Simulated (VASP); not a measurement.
The system is Pd.

```xyz
8
Lattice="4.9008 0.0000 0.0000 0.0000 4.9008 0.0000 0.0000 0.0000 4.9008" Properties=species:S:1:pos:R:3 pbc="T T T"
Pd    0.0000    0.0000    0.0000
Pd    2.4504    2.4504    2.4504
Pd    1.2252    0.0000    2.4504
Pd    3.6756    0.0000    2.4504
Pd    2.4504    1.2252    0.0000
Pd    2.4504    3.6756    0.0000
Pd    0.0000    2.4504    1.2252
Pd    0.0000    2.4504    3.6756
```

```yaml
Program: VASP 6.6.1
Task: relaxation of cell and atoms
Functional: r2SCAN
Potentials_or_basis: VASP PAW PBE potentials, release 64 (Pd)
Cutoff: 600 eV
k_mesh: 5 × 5 × 5
Occupations: fermi-dirac, width 0.1 eV
Spin: no spin polarisation
```

At the start: pressure 9.0 GPa; volume 14.71 Å³/atom.

Q: Where does the relaxation end?

A: Over 4 steps the energy falls by 18.5 meV/atom and the volume is 15.40 Å³/atom (+4.7 %); space group Pm-3n (No. 223, to 0.1 Å) before and after.

Step by step:
```csv
step,energy change (eV),largest force (eV/Å),pressure (GPa),volume (Å³)
1,0.0000,0.0000,9.03,117.71
2,0.1686,0.0000,-10.18,132.42
3,-0.1477,0.0000,-0.11,123.34
4,-0.1477,0.0000,0.02,123.22
```

Final structure:
```
Pd
1.0
     4.97619    0.00000    0.00000
     0.00000    4.97619    0.00000
     0.00000    0.00000    4.97619
Pd
8
Direct
  0.00000 0.00000 0.00000
  0.50000 0.50000 0.50000
  0.25000 0.00000 0.50000
  0.75000 0.00000 0.50000
  0.50000 0.25000 0.00000
  0.50000 0.75000 0.00000
  0.00000 0.50000 0.25000
  0.00000 0.50000 0.75000
```

Caveat: the PAW data sets were made with another functional, which shifts forces and pressure a little.

Run time: the r2SCAN cell relaxation behind this (8 atoms in its input) took 5.9 min of wall time on one MPI rank of Intel Xeon 6975P-C (Granite Rapids). Launch command: `mpirun -np 1 vasp_std > vasp.out`. The host was shared with other jobs, which can slow a run.
